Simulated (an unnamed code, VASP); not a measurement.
**Ir: VASP beside the unnamed code**

File INCAR:

```
SYSTEM = Ir
  ALGO = Normal
  EDIFF = 1E-6
  ENCUT = 520
  GGA = CA
  ISIF = 2
  ISMEAR = -1
  LASPH = .True.
  LCHARG = .True.
  LELF = .True.
  LREAL = .False.
  LVHAR = .True.
  LWAVE = .False.
  NBANDS = 16
  NELM = 60
  PREC = Accurate
  SIGMA = 0.1
```

File KPOINTS:

```
k-points
0
Gamma
  11 11 11
  0 0 0
```

File POSCAR:

```
Ir
1.0
    0.0000000000      2.7745990206      2.7745990206
    2.7745990206      0.0000000000      2.7745990206
    2.7745990206      2.7745990206      0.0000000000
Ir
2
Direct
    0.1250000000      0.1250000000      0.1250000000
    0.8750000000      0.8750000000      0.8750000000
```

Input for the unnamed code:

```yaml
crystal:
  lattice:
    - [0.0, 2.7745990206, 2.7745990206]
    - [2.7745990206, 0.0, 2.7745990206]
    - [2.7745990206, 2.7745990206, 0.0]
  atoms:
    - { symbol: Ir, position: [0.125, 0.125, 0.125] }
    - { symbol: Ir, position: [0.875, 0.875, 0.875] }
hamiltonian:
  xc: lda
  pseudopotentials:
    kind: paw
    paw:
      Ir: "pseudopotentials/Ir.paw"
basis:
  ecutwfc: 420
  fft_grid_basis: typed
kpoints:
  mp_grid: { grid: [11, 11, 11], shift: [0, 0, 0] }
magnetization:
  spin_polarized: false
scf:
  occupations: { method: fermi_dirac, width: 0.1 }
  lower_state_search: "off"
output:
  stress: true
  write_density: true
  write_potential: true
  elf: true
  volumetric_format: npy
```

Alike in both runs: task single point; functional LDA; k mesh 11 × 11 × 11; occupations fermi-dirac, width 0.1 eV; no spin polarisation.

```csv
,VASP,unnamed code
version,VASP 6.6.1,unnamed code
potentials or method,"VASP PAW LDA potentials, release 64 (Ir), cutoff 520 eV","plane waves (420 eV) with PAW, scalar-relativistic"
valence electrons in the cell,18,34
```

|  | VASP | unnamed code | unnamed code less VASP |
| --- | --- | --- | --- |
| pressure (GPa) | -7.5 | -7.8 | -0.37 |

LDA's correlation is that of Perdew and Zunger in VASP and of Perdew and Wang (1992) in the unnamed code. VASP's potentials hold 18 valence electrons a cell and the unnamed code's 34, so a difference there can come from the potentials and not from the codes.

Spin-orbit coupling is off throughout.
